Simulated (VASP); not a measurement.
# FeSi32 (a cell with a defect) in VASP: single point with PBE

Aim: the single point of FeSi32 (a cell with a defect) with PBE.

Everything below comes from runs of VASP 6.6.1. Logs are shortened: lines on timing, memory, paths and dates and some standing lists are left out, and cuts for length are marked.

### Step 1. The cell of the first run

The cell holds a defect, 33 atoms: a = 9.474 Å, b = 9.474 Å, c = 9.474 Å, α = 109.47°, β = 109.47°, γ = 109.47°.

### Step 2. Single point, PBE

INCAR

```
SYSTEM = FeSi32
PREC = Accurate
ENCUT = 520
EDIFF = 1E-6
ISMEAR = -1
SIGMA = 0.01
LREAL = Auto
LASPH = .True.
NELM = 120
ALGO = Normal
ISIF = 2
LWAVE = .False.
LCHARG = .False.
GGA = PE
NBANDS = 90
GGA_COMPAT = .False.
```

KPOINTS

```
Automatic mesh
0
Gamma
  2 2 2
  0.5 0.5 0.5
```

POSCAR

```
FeSi32
1.0
   -5.4697269700      5.4697269700      5.4697269700
    5.4697269700     -5.4697269700      5.4697269700
    5.4697269700      5.4697269700     -5.4697269700
Si Fe
32 1
Direct
    0.0018435500      0.0004045100      0.2510854200
   -0.0021080800      0.2491231600     -0.0022312500
   -0.0022123600      0.4981043800      0.7487994800
    0.0019973100      0.7512231400      0.4999367300
    0.2507134800      0.0001736100      0.0020542400
    0.2513717700      0.2494712500      0.7492508600
    0.2507143200      0.5022990100      0.4999088200
    0.2457953600      0.7461358300      0.2458341500
    0.5001887900      0.0005119100      0.7545731600
    0.4998281300      0.2546639400      0.4998810400
    0.4999313700      0.5022130300      0.2507694100
    0.4997833800      0.7509737800      0.0017409200
    0.7541784800     -0.0000744200      0.4998983200
    0.7489650800      0.2491762100      0.2511552500
    0.7490515100      0.4984574400     -0.0017444000
    0.7490144300      0.7511300800      0.7490534700
    0.0015737200      0.0005324300      0.5003398100
   -0.0001603700      0.2502930900      0.2498644200
   -0.0013543000      0.4990076100     -0.0012765900
   -0.0000617300      0.7502080400      0.7499021200
    0.2525219000      0.0000778000      0.2528220000
    0.2499308200      0.2501602000     -0.0000321900
    0.2497657200      0.5001075300      0.7498064800
    0.2530435400      0.7533802800      0.5001860900
    0.4997556000      0.0002351400      0.0013876100
    0.5003377900      0.2476426700      0.7471898500
    0.4997454400      0.5016146100      0.4998340100
    0.5000884600      0.7531310500      0.2527721000
    0.7469330500     -0.0000370000      0.7470955200
    0.7468801000      0.2472058900      0.5000221600
    0.7500000800      0.5001410200      0.2500681700
    0.7500653300      0.7503745200      0.0001359900
    0.5002084600      0.0005741900      0.5002115500
```

Potentials or basis: VASP PAW PBE potentials, release 64 (Si, Fe).

On the command line:

```console
> cat potpaw_PBE.64/Si/POTCAR potpaw_PBE.64/Fe/POTCAR > POTCAR
> mpirun -np 1 vasp_std > vasp.out
```

OUTCAR:

```text
SYSTEM = FeSi32
   PREC = Accurate
   ENCUT = 520
   EDIFF = 1E-6
   ISMEAR = -1
   LREAL = Auto
   LASPH = .True.
   NELM = 120
   ISIF = 2
   GGA = PE

 ion  position               nearest neighbor table
   1  0.002  0.000  0.251-  17 2.36  21 2.37  32 2.38  18 2.38
   2  0.998  0.249  0.998-  19 2.36  29 2.37  22 2.38  18 2.38
   3  0.998  0.498  0.749-  19 2.36  30 2.37  23 2.38  20 2.38
   4  0.002  0.751  0.500-  17 2.36  24 2.37  31 2.38  20 2.38
   5  0.251  0.000  0.002-  25 2.36  21 2.37  22 2.38  20 2.38
   6  0.251  0.249  0.749-  17 2.36  26 2.37  22 2.38  23 2.38
   7  0.251  0.502  0.500-  27 2.36  24 2.37  23 2.38  18 2.38
   8  0.246  0.746  0.246-  19 2.34  21 2.36  24 2.36  28 2.37  33 2.41
   9  0.500  0.001  0.755-  25 2.34  29 2.36  26 2.37  24 2.37  33 2.41
  10  0.500  0.255  0.500-  27 2.34  26 2.36  30 2.36  21 2.37  33 2.41
  11  0.500  0.502  0.251-  27 2.36  28 2.37  22 2.38  31 2.38
  12  0.500  0.751  0.002-  25 2.36  28 2.37  23 2.38  32 2.38
  13  0.754  1.000  0.500-  17 2.34  28 2.36  29 2.37  30 2.37  33 2.41
  14  0.749  0.249  0.251-  25 2.36  30 2.37  18 2.38  31 2.38
  15  0.749  0.498  0.998-  19 2.36  26 2.37  31 2.38  32 2.38
  16  0.749  0.751  0.749-  27 2.36  29 2.37  20 2.38  32 2.38
  17  0.002  0.001  0.500-  13 2.34   6 2.36   1 2.36   4 2.36
  18  1.000  0.250  0.250-  14 2.38   1 2.38   7 2.38   2 2.38
  19  0.999  0.499  0.999-   8 2.34  15 2.36   2 2.36   3 2.36
  20  1.000  0.750  0.750-  16 2.38   5 2.38   4 2.38   3 2.38
  21  0.253  0.000  0.253-   8 2.36  10 2.37   5 2.37   1 2.37  33 2.71
  22  0.250  0.250  1.000-   5 2.38  11 2.38   2 2.38   6 2.38
  23  0.250  0.500  0.750-  12 2.38   7 2.38   3 2.38   6 2.38
  24  0.253  0.753  0.500-   8 2.36   9 2.37   7 2.37   4 2.37  33 2.70
  25  0.500  0.000  0.001-   9 2.34   5 2.36  14 2.36  12 2.36
  26  0.500  0.248  0.747-  10 2.36   9 2.37  15 2.37   6 2.37  33 2.70
  27  0.500  0.502  0.500-  10 2.34   7 2.36  11 2.36  16 2.36
  28  0.500  0.753  0.253-  13 2.36   8 2.37  11 2.37  12 2.37  33 2.71
  29  0.747  1.000  0.747-   9 2.36  13 2.37  16 2.37   2 2.37  33 2.70
  30  0.747  0.247  0.500-  10 2.36  13 2.37   3 2.37  14 2.37  33 2.70
  31  0.750  0.500  0.250-  15 2.38  14 2.38   4 2.38  11 2.38
  32  0.750  0.750  0.000-   1 2.38  15 2.38  16 2.38  12 2.38
  33  0.500  0.001  0.500-  13 2.41  10 2.41   9 2.41   8 2.41  30 2.70  26 2.70  29 2.70  24 2.70
                            21 2.71  28 2.71

  LATTYP: Found a body centered cubic cell.
 ALAT       =    10.9394539400

  Lattice vectors:

 A1 = (  -5.4697269700,   5.4697269700,   5.4697269700)
 A2 = (   5.4697269700,  -5.4697269700,   5.4697269700)
 A3 = (   5.4697269700,   5.4697269700,  -5.4697269700)

Analysis of symmetry for initial positions (statically):
=====================================================================
 Subroutine PRICEL returns:
[... 175 lines left out ...]
   NELECT =     136.0000    total number of electrons
   NUPDOWN=      -1.0000    fix difference up-down
   EMIN   =  10.00;   EMAX   =-10.00  energy-range for DOS
   EFERMI =   0.00;   METHOD = LEGACY
   ISMEAR =    -1;   SIGMA  =   0.01  broadening in eV -4-tet -1-fermi 0-gaus
   EFERMI_NEDOS =   21; number of points for ismear=-14 and -15
   IALGO  =     38    algorithm
   IMIX   =      4    mixing-type and parameters
     AMIX     =   0.40;   BMIX     =  1.00
     AMIX_MAG =   1.60;   BMIX_MAG =  1.00
  volume/ion in A,a.u.               =      19.84       133.86
  Fermi-wavevector in a.u.,A,eV,Ry     =   0.969621  1.832319 12.791728  0.940165
  Thomas-Fermi vector in A             =   2.099689
   LORBIT       =      0    0 simple, 1 ext, 2 COOP (PROOUT), +10 PAW based schemes
   GGA     = PE    functional components
   LHFCALC =     F    Hartree Fock is set to
   AEXX    =    0.0000 exact exchange contribution
   IVDW    =     0    specifies the selected vdW correction
   LEPSILON=     F    determine dielectric tensor
   LRPA    =     F    only Hartree local field effects (RPA)
 non-spin polarized calculation
  energy-cutoff  :      520.00
  volume of cell :      654.57
 maximum number of plane-waves:     17628
 NGX is ok and might be reduce to    70
   NGX = 35   NGY = 35   NGZ = 35

 number of electron     136.0000012 magnetization

 Free energy of the ion-electron system (eV)
  ---------------------------------------------------
  ext. energy  EPLUGINS =         0.00000000
  ---------------------------------------------------
  free energy    TOTEN  =      -179.87893668 eV

  energy without entropy =     -179.87196183  energy(sigma->0) =     -179.87544925

 E-fermi :   6.0890     XC(G=0):  -9.4707

 val. band max:        6.0888665338   @ k =   0.2500   0.2500   0.2500
 cond. band min:       6.0892081452   @ k =   0.2500   0.2500   0.2500
 fundamental gap:      0.0003416114
 Fermi energy:         6.0890179954

 k-point     1 :       0.2500    0.2500    0.2500
  band No.  band energies     occupation
      1      -5.6103      2.00000
      2      -5.2899      2.00000
      3      -5.2894      2.00000
      4      -5.2888      2.00000
      5      -3.6306      2.00000
      6      -3.6270      2.00000
[... 321 lines left out ...]
     79       7.9963      0.00000
     80       8.0550      0.00000
 [bands above 80 left out]

------------------------ aborting loop because EDIFF is reached ----------------------------------------

  FORCE on cell =-STRESS in cart. coord.  units (eV):
  Direction    XX          YY          ZZ          XY          YZ          ZX
  --------------------------------------------------------------------------------------
  -------------------------------------------------------------------------------------
  Total       -1.9222706     -1.9234354     -1.9314541     -0.0037530      0.0076619      0.0029061
  in kB       -4.7050925     -4.7079436     -4.7275708     -0.0091862      0.0187538      0.0071132
  external PRESSURE =      -4.7135356 kB  Pullay stress =       0.0000000 kB

 VOLUME and BASIS-vectors are now :
 -----------------------------------------------------------------------------
  energy-cutoff  :      520.00
  volume of cell :      654.57
      direct lattice vectors                 reciprocal lattice vectors
    -5.469726970  5.469726970  5.469726970     0.000000000  0.091412241  0.091412241
     5.469726970 -5.469726970  5.469726970     0.091412241  0.000000000  0.091412241
     5.469726970  5.469726970 -5.469726970     0.091412241  0.091412241  0.000000000

 POSITION                                       TOTAL-FORCE (eV/Angst)
 -----------------------------------------------------------------------------------
      1.36550      1.38124     -1.36107         0.032302     -0.045439     -0.029689
      1.36196      9.55308      1.36331         0.038751      0.050050      0.026956
      1.36260      6.82886      4.08639         0.040181      0.036670      0.051099
      6.83258     -1.36354      1.38539         0.037340     -0.030187     -0.048510
     -1.35915      1.38162      1.36105        -0.034943     -0.051655      0.035185
      4.08780      4.10859     -1.35872         0.049299     -0.035697     -0.033781
[... 25 lines left out ...]
      0.00244     -0.00095      8.20625        -0.002671     -0.006048     -0.008013
      0.00316      5.46888      0.00312        -0.003034     -0.001468     -0.004884
 -----------------------------------------------------------------------------------
    total drift:                               -0.010977      0.010633     -0.005238

  FREE ENERGIE OF THE ION-ELECTRON SYSTEM (eV)
  ---------------------------------------------------
  free  energy   TOTEN  =      -179.8789366768 eV

  energy  without entropy=     -179.8719618304  energy(sigma->0) =     -179.87544925
```

OSZICAR:

```text
N       E                     dE             d eps       ncg     rms          rms(c)
DAV:   1     0.445506438744E+03    0.44551E+03   -0.51548E+04   720   0.127E+03
DAV:   2    -0.131693075473E+03   -0.57720E+03   -0.54710E+03   778   0.202E+02
DAV:   3    -0.181727641861E+03   -0.50035E+02   -0.48317E+02   944   0.578E+01
[... 14 lines left out ...]
DAV:  18    -0.179878962837E+03    0.11797E-03   -0.33750E-04  1096   0.773E-02    0.573E-02
DAV:  19    -0.179878939829E+03    0.23008E-04   -0.67436E-05  1064   0.307E-02    0.194E-02
DAV:  20    -0.179878938754E+03    0.10753E-05   -0.82569E-06   720   0.693E-03    0.165E-02
DAV:  21    -0.179878936831E+03    0.19233E-05   -0.53954E-06   640   0.939E-03    0.548E-03
DAV:  22    -0.179878936677E+03    0.15405E-06   -0.20863E-06   432   0.341E-03
   1 F= -.17987894E+03 E0= -.17987545E+03  d E =-.697485E-02
```

Wall time 11 min (1 thread of Intel Xeon 8259CL, shared host); peak memory 0.74 GiB.

Results:

```
Free energy            : -179.8789 eV
Pressure               : -0.5 GPa
Largest force          : 0.081 eV/Å
Band gap on the k mesh : zero (filled and empty bands touch)
```

Forces in eV/Å, atoms in the order of the input:
```
Si   0.032 -0.045 -0.030
Si   0.039  0.050  0.027
Si   0.040  0.037  0.051
Si   0.037 -0.030 -0.049
Si  -0.035 -0.052  0.035
Si   0.049 -0.036 -0.034
Si  -0.035  0.034 -0.045
Si   0.001  0.019  0.006
Si  -0.016 -0.020  0.008
Si  -0.020  0.013 -0.019
Si  -0.043  0.039 -0.037
Si  -0.040 -0.035  0.043
Si   0.029 -0.013 -0.004
Si  -0.033 -0.039  0.050
Si   0.044  0.032  0.033
Si  -0.032  0.046 -0.035
Si  -0.056  0.039  0.040
Si  -0.004  0.002  0.003
Si  -0.051 -0.042 -0.042
Si  -0.004  0.002 -0.003
Si   0.010 -0.023  0.014
Si   0.002 -0.001  0.003
Si   0.001  0.007 -0.001
Si   0.002 -0.004 -0.026
Si   0.039  0.056 -0.045
Si   0.029 -0.002 -0.007
Si   0.046 -0.041  0.050
Si  -0.023 -0.010 -0.009
Si   0.003  0.024  0.012
Si  -0.005  0.003  0.025
Si   0.004 -0.002  0.000
Si  -0.003 -0.006 -0.008
Fe  -0.003 -0.001 -0.005
```

Caveat: the k points lie up to 0.41 Å⁻¹ apart; the run has no spin polarisation.
